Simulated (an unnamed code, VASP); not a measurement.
**Two plane-wave programs on C4N**

File INCAR:

```
PREC = Accurate
ENCUT = 1330
EDIFF = 1E-7
ISMEAR = 0
SIGMA = 0.1
LREAL = False
LASPH = True
NELM = 120
ALGO = Normal
ISIF = 3
LWAVE = False
LCHARG = False
GGA = PE
IBRION = 2
NSW = 90
EDIFFG = -0.04
GGA_COMPAT = False
NELMIN = 4
```

File KPOINTS:

```
regular mesh
0
Gamma
  4 4 6
```

POSCAR

```
C4N
1.0
    3.0913120600     -3.2460922200      0.0000000000
    3.0913120600      3.2460922200      0.0000000000
    0.0000000000      0.0000000000      2.7759038700
C N
4 1
Direct
    0.8105999900      0.1894000100      0.5000000000
    0.1894000100      0.8105999900      0.5000000000
    0.2852000000      0.2852000000      0.0000000000
    0.7148000000      0.7148000000      0.0000000000
    0.0000000000      0.0000000000      0.0000000000
```

Input for the unnamed code:

```yaml
crystal:
  lattice:
    - [3.09131206, -3.24609222, 0.0]
    - [3.09131206, 3.24609222, 0.0]
    - [0.0, 0.0, 2.77590387]
  atoms:
    - { symbol: C, position: [0.81059999, 0.18940001, 0.5] }
    - { symbol: C, position: [0.18940001, 0.81059999, 0.5] }
    - { symbol: C, position: [0.2852, 0.2852, 0.0] }
    - { symbol: C, position: [0.7148, 0.7148, 0.0] }
    - { symbol: "N", position: [0.0, 0.0, 0.0] }
basis:
  ecutwfc: 420
kpoints:
  mp_grid: { grid: [4, 4, 6] }
hamiltonian:
  xc: pbe
scf:
  occupations: { method: gaussian, width: 0.1 }
  lower_state_search: "off"
output:
  forces: true
  stress: true
  eigenvalues: true
relax:
  adjacent_minimum: "off"
  f_tol: 0.04
  max_steps: 70
  cell: { stress_tol: 0.4 }
```

Change from the starting cell: species swapped into the OsCl4 type (Cmmm, No. 65).

Alike in both runs: task relaxation of cell and atoms; functional PBE; k mesh 4 × 4 × 6; occupations gaussian, width 0.1 eV; no spin polarisation.

```csv
,VASP,unnamed code
version,VASP 6.6.1,unnamed code
potentials or method,"VASP PAW PBE potentials, release 64 (C_h, N_h)","scalar-relativistic, plane waves, PAW"
plane-wave cutoff (eV),1330,420
valence electrons in the cell,21,21
```

```tsv
	VASP	unnamed code	unnamed code less VASP
gap on the k mesh at the Fermi level, each at its own relaxed structure (eV)	none	none	-
relaxed volume (Å³/atom)	10.19	10.42	+0.237
relaxed length of the cell vector where the two differ most in proportion (Å)	4.808	4.888	+0.0796
```

A gap of «none» marks a metal or a gap that the smearing closes.

The k mesh is coarse, so the values compare programs but aren't converged.

How long it took:

|  | unnamed code | VASP |
| --- | --- | --- |
| wall time | 33 s | not given |
| run on | 1 thread | 1 core |
| processor | Intel Xeon Platinum 8488C (Sapphire Rapids) | Intel Xeon Platinum 8375C (Ice Lake) |
| launch command | `dft run input.yaml --threads 1 --pin off --max-ram 2560MiB --backend cpu --events-out ev --progress --plain --runs-dir out` | `mpirun -np 1 vasp_std > vasp.out` |

Each run was timed once on a shared host, so it is rough. The unnamed code's time covers its whole relaxation, of 29 steps. The unnamed code was a development build. These times show the scale of the cost.
